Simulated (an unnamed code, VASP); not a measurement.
Two plane-wave programs on Zr3Si2

INCAR

```
PREC     = Accurate       # precision mode
ENCUT    = 520            # plane-wave cutoff, eV
EDIFF    = 1E-6           # SCF threshold, eV
ISMEAR   = 0              # smearing method
SIGMA    = 0.15           # smearing width, eV
LREAL    = F              # projectors in reciprocal space
LASPH    = T              # aspherical terms in the spheres
NELM     = 80             # most SCF steps
ALGO     = Fast           # electronic algorithm
ISIF     = 2              # what is computed and relaxed
LWAVE    = F              # write WAVECAR
LCHARG   = F              # write CHGCAR
GGA      = PS             # functional
NBANDS   = 55             # bands
```

Contents of KPOINTS:

```
regular mesh
0
Gamma
  6 6 12
```

File POSCAR:

```
Zr3Si2
1.0
    7.0655778271      0.0000000000      0.0000000000
    0.0000000000      7.0655778271      0.0000000000
    0.0000000000      0.0000000000      3.6444907296
Zr Si
6 4
Direct
    0.1744786434      0.6744786434      0.5000000000
    0.8255213566      0.3255213566      0.5000000000
    0.3255213566      0.1744786434      0.5000000000
    0.6744786434      0.8255213566      0.5000000000
    0.0000000000      0.0000000000     -0.0246948083
    0.5000000000      0.5000000000      0.0246948083
    0.6223900186      0.1223900186      0.0000000000
    0.3776099814      0.8776099814      0.0000000000
    0.8776099814      0.6223900186      0.0000000000
    0.1223900186      0.3776099814      0.0000000000
```

Input for the unnamed code:

```yaml
crystal:
  lattice:
    - [7.0655778271, 0.0, 0.0]
    - [0.0, 7.0655778271, 0.0]
    - [0.0, 0.0, 3.6444907296]
  atoms:
    - { symbol: Zr, position: [0.1744786434, 0.6744786434, 0.5] }
    - { symbol: Zr, position: [0.8255213566, 0.3255213566, 0.5] }
    - { symbol: Zr, position: [0.3255213566, 0.1744786434, 0.5] }
    - { symbol: Zr, position: [0.6744786434, 0.8255213566, 0.5] }
    - { symbol: Zr, position: [0.0, 0.0, -0.0246948083] }
    - { symbol: Zr, position: [0.5, 0.5, 0.0246948083] }
    - { symbol: Si, position: [0.6223900186, 0.1223900186, 0.0] }
    - { symbol: Si, position: [0.3776099814, 0.8776099814, 0.0] }
    - { symbol: Si, position: [0.8776099814, 0.6223900186, 0.0] }
    - { symbol: Si, position: [0.1223900186, 0.3776099814, 0.0] }
basis:
  ecutwfc: 420
kpoints:
  mp_grid: { grid: [6, 6, 12] }
hamiltonian:
  xc: pbesol
scf:
  occupations: { method: gaussian, width: 0.15 }
output:
  forces: true
  stress: true
  eigenvalues: true
  write_density: true
  write_potential: true
  elf: true
  volumetric_format: npy
```

Change from the starting cell: mode 4 (129.5 1/cm) frozen in, largest displacement +0.090 Å.

Alike in both runs: task single point; functional PBEsol; k mesh 6 × 6 × 12; occupations gaussian, width 0.15 eV; no spin polarisation.

```csv
,VASP,unnamed code
version,VASP 6.6.1,unnamed code
potentials or method,"VASP PAW PBE potentials, release 64 (Zr_sv, Si)","scalar-relativistic, plane waves, PAW"
plane-wave cutoff (eV),520,420
valence electrons in the cell,88,88
```

```tsv
	VASP	unnamed code	unnamed code less VASP
gap on the k mesh at the Fermi level (eV)	none	none	-
pressure (GPa)	0.2	0.1	-0.17
traceless stress, the component that is largest in VASP (GPa)	0.15	0.16	+0.008
rms of the force components (eV/Å)	0.130	0.131	0.0000
```

VASP's potentials were made for PBE, not for PBEsol. Atom by atom the forces differ by 0.002 eV/Å (rms over components). A gap of «none» marks a metal or a gap that the smearing closes.

Cost of the runs:

- unnamed code: 52 s of wall time on 2 threads of an Arm Neoverse V1, started by `dft run input.yaml --threads 2 --pin off --max-ram 5120MiB --backend cpu --events-out ev --progress --plain --runs-dir out`.

Each time is that of a single run on a shared host, so it is rough. A run may also have computed things that aren't shown. The unnamed code was a development build.
